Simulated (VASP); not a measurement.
# Si4C3 (F-43m) in VASP: notebook, part 2 of 2

VASP 6.6.1. The steps go on from the part before.

## (4) Single point, PBE

This run uses another cell than the first one, of 21.62 Å³/atom.

INCAR reads:

```
SYSTEM = Si4C3
  PREC = Accurate
  ENCUT = 600
  EDIFF = 1E-6
  ISMEAR = 0
  SIGMA = 0.2
  LREAL = .False.
  LASPH = .True.
  NELM = 120
  ALGO = Normal
  ISIF = 2
  LWAVE = .False.
  LCHARG = .False.
  GGA = PE
  NBANDS = 23
  GGA_COMPAT = .False.
```

KPOINTS reads:

```
regular mesh
0
Gamma
  4 4 4
  0 0 0
```

POSCAR reads:

```
Si4C3
1.0
    0.0000000000      4.2296135480      4.2296135480
    4.2296135480      0.0000000000      4.2296135480
    4.2296135480      4.2296135480      0.0000000000
Si C
4 3
Direct
    0.6245343867      0.6245343867      0.6245343867
    0.6245343867      0.6245343867      0.1263968398
    0.6245343867      0.1263968398      0.6245343867
    0.1263968398      0.6245343867      0.6245343867
    0.2500000000      0.2500000000      0.2500000000
    0.7500000000      0.7500000000      0.7500000000
    0.5000000000      0.5000000000      0.5000000000
```

Potentials or basis: VASP PAW PBE potentials, release 64 (Si, C).

Launch:

```sh
cat potpaw_PBE.64/Si/POTCAR potpaw_PBE.64/C/POTCAR > POTCAR
mpirun -np 1 vasp_std > vasp.out
```

OUTCAR:

```text
SYSTEM = Si4C3
   PREC = Accurate
   ENCUT = 600
   EDIFF = 1E-6
   ISMEAR = 0
   LREAL = .False.
   LASPH = .True.
   NELM = 120
   ISIF = 2
   GGA = PE

 ion  position               nearest neighbor table
   1  0.625  0.625  0.625-   7 1.82   6 1.84   4 2.98   2 2.98   3 2.98   2 3.00   4 3.00   3 3.00

   2  0.625  0.625  0.126-   7 1.82   6 1.84   4 2.98   1 2.98   3 2.98   3 3.00   4 3.00   1 3.00

   3  0.625  0.126  0.625-   7 1.82   6 1.84   4 2.98   1 2.98   2 2.98   4 3.00   2 3.00   1 3.00

   4  0.126  0.625  0.625-   7 1.82   6 1.84   3 2.98   1 2.98   2 2.98   3 3.00   2 3.00   1 3.00

   5  0.250  0.250  0.250-
   6  0.750  0.750  0.750-   2 1.84   3 1.84   4 1.84   1 1.84
   7  0.500  0.500  0.500-   1 1.82   2 1.82   3 1.82   4 1.82

  LATTYP: Found a face centered cubic cell.
 ALAT       =     8.4592270960

  Lattice vectors:

 A1 = (   0.0000000000,   4.2296135480,   4.2296135480)
 A2 = (   4.2296135480,   0.0000000000,   4.2296135480)
 A3 = (   4.2296135480,   4.2296135480,   0.0000000000)

Analysis of symmetry for initial positions (statically):
=====================================================================
 Subroutine PRICEL returns:
 Original cell was already a primitive cell.

 Routine SETGRP: Setting up the symmetry group for a
 face centered cubic supercell.

 Subroutine GETGRP returns: Found 24 space group operations
 (whereof 24 operations were pure point group operations)
 out of a pool of 48 trial point group operations.

The static configuration has the point symmetry T_d .

Analysis of symmetry for dynamics (positions and initial velocities):
=====================================================================
 Subroutine PRICEL returns:
 Original cell was already a primitive cell.
[... 119 lines left out ...]
   IMIX   =      4    mixing-type and parameters
     AMIX     =   0.40;   BMIX     =  1.00
     AMIX_MAG =   1.60;   BMIX_MAG =  1.00
  volume/ion in A,a.u.               =      21.62       145.89
  Fermi-wavevector in a.u.,A,eV,Ry     =   0.932861  1.762851 11.840187  0.870229
  Thomas-Fermi vector in A             =   2.059502
   LORBIT       =      0    0 simple, 1 ext, 2 COOP (PROOUT), +10 PAW based schemes
   GGA     = PE    functional components
   LHFCALC =     F    Hartree Fock is set to
   AEXX    =    0.0000 exact exchange contribution
   IVDW    =     0    specifies the selected vdW correction
   LEPSILON=     F    determine dielectric tensor
   LRPA    =     F    only Hartree local field effects (RPA)
 non-spin polarized calculation
 Gauss-broadening in eV      SIGMA  =   0.20
  energy-cutoff  :      600.00
  volume of cell :      151.33
 maximum number of plane-waves:      5092
   NGX = 23   NGY = 23   NGZ = 23

 number of electron      27.9999999 magnetization

 Free energy of the ion-electron system (eV)
  ---------------------------------------------------
  ext. energy  EPLUGINS =         0.00000000
  ---------------------------------------------------
  free energy    TOTEN  =       -31.74177506 eV

  energy without entropy =      -31.58318010  energy(sigma->0) =      -31.66247758

 E-fermi :   2.7897     XC(G=0):  -8.2860

 val. band max:        2.7620065834   @ k =   0.5000   0.2500   0.0000
 cond. band min:       2.8245228581   @ k =   0.2500   0.0000   0.0000
 fundamental gap:      0.0625162747
 Fermi energy:         2.7897307197

 k-point     1 :       0.0000    0.0000    0.0000
  band No.  band energies     occupation
      1     -12.7696      2.00000
      2     -11.1493      2.00000
      3      -5.9793      2.00000
      4      -5.9793      2.00000
      5      -5.9793      2.00000
      6      -5.4175      2.00000
[... 197 lines left out ...]
     22       5.7157      0.00000
     23       5.8927      0.00000

------------------------ aborting loop because EDIFF is reached ----------------------------------------

  FORCE on cell =-STRESS in cart. coord.  units (eV):
  Direction    XX          YY          ZZ          XY          YZ          ZX
  --------------------------------------------------------------------------------------
  -------------------------------------------------------------------------------------
  Total       -0.0484165     -0.0484165     -0.0484165     -0.0000000     -0.0000000     -0.0000000
  in kB       -0.5125919     -0.5125919     -0.5125919     -0.0000000     -0.0000000     -0.0000000
  external PRESSURE =      -0.5125919 kB  Pullay stress =       0.0000000 kB

 VOLUME and BASIS-vectors are now :
 -----------------------------------------------------------------------------
  energy-cutoff  :      600.00
  volume of cell :      151.33
      direct lattice vectors                 reciprocal lattice vectors
     0.000000000  4.229613548  4.229613548    -0.118214110  0.118214110  0.118214110
     4.229613548  0.000000000  4.229613548     0.118214110 -0.118214110  0.118214110
     4.229613548  4.229613548  0.000000000     0.118214110  0.118214110 -0.118214110

 POSITION                                       TOTAL-FORCE (eV/Angst)
 -----------------------------------------------------------------------------------
      5.28308      5.28308      5.28308         0.010184      0.010184      0.010184
      3.17615      3.17615      5.28308        -0.010184     -0.010184      0.010184
      3.17615      5.28308      3.17615        -0.010184      0.010184     -0.010184
      5.28308      3.17615      3.17615         0.010184     -0.010184     -0.010184
      2.11481      2.11481      2.11481        -0.000000     -0.000000     -0.000000
      6.34442      6.34442      6.34442        -0.000000     -0.000000     -0.000000
      4.22961      4.22961      4.22961        -0.000000     -0.000000     -0.000000
 -----------------------------------------------------------------------------------
    total drift:                                0.000000      0.000000      0.000000

  FREE ENERGIE OF THE ION-ELECTRON SYSTEM (eV)
  ---------------------------------------------------
  free  energy   TOTEN  =       -31.7417750572 eV

  energy  without entropy=      -31.5831800969  energy(sigma->0) =      -31.66247758
```

OSZICAR:

```text
N       E                     dE             d eps       ncg     rms          rms(c)
DAV:   1     0.105709623150E+03    0.10571E+03   -0.12144E+04   368   0.112E+03
DAV:   2    -0.230544624426E+02   -0.12876E+03   -0.12196E+03   467   0.186E+02
DAV:   3    -0.358946727185E+02   -0.12840E+02   -0.12417E+02   474   0.548E+01
DAV:   4    -0.363653221491E+02   -0.47065E+00   -0.46608E+00   461   0.124E+01
DAV:   5    -0.363797774674E+02   -0.14455E-01   -0.14451E-01   493   0.209E+00    0.133E+01
DAV:   6    -0.316389725879E+02    0.47408E+01   -0.16437E+01   389   0.194E+01    0.559E+00
DAV:   7    -0.317882654898E+02   -0.14929E+00   -0.20397E+00   396   0.697E+00    0.273E+00
DAV:   8    -0.317482512963E+02    0.40014E-01   -0.11112E-01   431   0.166E+00    0.101E+00
DAV:   9    -0.317425855286E+02    0.56658E-02   -0.21878E-02   461   0.762E-01    0.303E-01
DAV:  10    -0.317413659427E+02    0.12196E-02   -0.71262E-03   538   0.301E-01    0.155E-01
DAV:  11    -0.317415714099E+02   -0.20547E-03   -0.78702E-04   417   0.130E-01    0.841E-02
DAV:  12    -0.317417363949E+02   -0.16499E-03   -0.24156E-04   447   0.647E-02    0.133E-02
DAV:  13    -0.317417608347E+02   -0.24440E-04   -0.42207E-05   469   0.298E-02    0.805E-03
DAV:  14    -0.317417740596E+02   -0.13225E-04   -0.20198E-05   396   0.155E-02    0.353E-03
DAV:  15    -0.317417750572E+02   -0.99761E-06   -0.13905E-06   384   0.419E-03
   1 F= -.31741775E+02 E0= -.31662478E+02  d E =-.158595E+00
```

stdout:

```text
POSCAR found type information on POSCAR SiC
 POSCAR found :  2 types and       7 ions
 scaLAPACK will be used
 LDA part: xc-table for (Slater+PW92), standard interpolation
 POSCAR, INCAR and KPOINTS ok, starting setup
 FFT: planning ... GRIDC
 FFT: planning ... GRID_SOFT
 FFT: planning ... GRID
 WAVECAR not read
 entering main loop
```

It took 58 s on 1 thread of Intel Xeon 8481C, shared host; peak memory 0.31 GiB.

Results:

```yaml
Free_energy: -31.7418 eV
Pressure: -0.1 GPa
Largest_force: 0.018 eV/Å
Band_gap_on_the_k_mesh: zero (bands 14 and 15 overlap by 0.61 eV)
```

Forces on the atoms (eV/Å):
```
Si   0.010  0.010  0.010
Si  -0.010 -0.010  0.010
Si  -0.010  0.010 -0.010
Si   0.010 -0.010 -0.010
C    0.000  0.000  0.000
C    0.000  0.000  0.000
C    0.000  0.000  0.000
```

Caveat: semilocal functionals underestimate gaps, and a narrow one can read as zero.

## (5) Single point, PBE

This run uses another cell than the first one, of 14.67 Å³/atom.

INCAR reads:

```
PREC     = Accurate       # precision mode
ENCUT    = 600            # plane-wave cutoff, eV
EDIFF    = 1E-6           # SCF threshold, eV
ISMEAR   = 0              # smearing method
SIGMA    = 0.2            # smearing width, eV
LREAL    = False          # projectors in reciprocal space
LASPH    = True           # aspherical terms in the spheres
NELM     = 120            # most SCF steps
ALGO     = Normal         # electronic algorithm
ISIF     = 2              # what is computed and relaxed
LWAVE    = False          # write WAVECAR
LCHARG   = False          # write CHGCAR
GGA      = PE             # functional
NBANDS   = 23             # bands
GGA_COMPAT= False
```

KPOINTS reads:

```
Automatic mesh
0
Gamma
  4 4 4
```

POSCAR reads:

```
Si4C3
1.0
    0.0000000000      3.7167117484      3.7167117484
    3.7167117484      0.0000000000      3.7167117484
    3.7167117484      3.7167117484      0.0000000000
Si C
4 3
Direct
    0.1400989374      0.1400989374      0.1400989374
    0.1400989374      0.1400989374      0.5797031877
    0.1400989374      0.5797031877      0.1400989374
    0.5797031877      0.1400989374      0.1400989374
    0.0000000000      0.0000000000      0.0000000000
    0.7500000000      0.7500000000      0.7500000000
    0.5000000000      0.5000000000      0.5000000000
```

Launch:

```sh
cat potpaw_PBE.64/Si/POTCAR potpaw_PBE.64/C/POTCAR > POTCAR
mpirun -np 1 vasp_std > vasp.out
```

It took 32 s on 1 thread of Intel Xeon 8481C, shared host; peak memory 0.25 GiB.

It converged, with:

| Item | Value |
| --- | --- |
| Free energy | -33.6360 eV |
| Pressure | -0.1 GPa |
| Largest force | 0.029 eV/Å |
| Band gap on the k mesh | zero (bands 14 and 15 overlap by 1.74 eV) |

Forces in eV/Å, atoms in the order of the input:
```
Si   0.017  0.017  0.017
Si  -0.017 -0.017  0.017
Si  -0.017  0.017 -0.017
Si   0.017 -0.017 -0.017
C    0.000  0.000  0.000
C    0.000  0.000  0.000
C    0.000  0.000  0.000
```

Levels at points of the mesh, in eV from the Fermi level:
```
           k point  band 11  band 12  band 13  band 14  band 15  band 16  band 17  band 18
(0.00, 0.00, 0.00)    -1.70    -1.70    -1.70    -1.47    -1.47     0.88     0.88     0.88
(0.50, 0.00, 0.00)    -1.98    -1.98    -0.94    -0.39    -0.39     0.81     2.13     2.13
(0.50, 0.50, 0.00)    -0.90    -0.53    -0.53     0.27     0.27     0.42     0.63     0.63
```

Caveat: the k points lie up to 0.37 Å⁻¹ apart, too coarse for converged energies and pressures of a metal.

## (6) Overview

```tsv
task	cell	gap on the mesh (eV)	pressure (GPa)	relaxed volume (Å³/atom)	largest force (eV/Å)
relaxation of cell and atoms	relaxed from a = 5.223 Å, angles 60.0°, 7 atoms, atomic positions A	none	-0.2	14.68	-
relaxation of cell and atoms	relaxed from a = 5.390 Å, angles 60.0°, 7 atoms, atomic positions B	none	-0.2	21.70	0.04
single point	a = 5.982 Å, angles 60.0°, 7 atoms, atomic positions C	none	-0.1	-	0.02
single point	a = 5.256 Å, angles 60.0°, 7 atoms, atomic positions D	none	-0.1	-	0.03
```

Alike in all rows: level PBE; potentials or basis VASP PAW PBE potentials, release 64 (Si, C); no spin polarisation; k mesh 4 × 4 × 4; cutoff (eV) 600; smearing gaussian 0.2 eV.

Caveats: some runs use coarse meshes; semilocal functionals underestimate gaps, and a narrow one can read as zero (at least some runs); the volume moved by over 15 % at a fixed basis, so the end points are rough (at least some runs); the relaxation stopped at a loose force limit of 0.08 eV/Å, so its end isn't a converged minimum (at least some runs).

Absolute energies hang on the potentials; compare differences alone.

The gap in the log of VASP goes by the Fermi energy; the results here count the filled bands.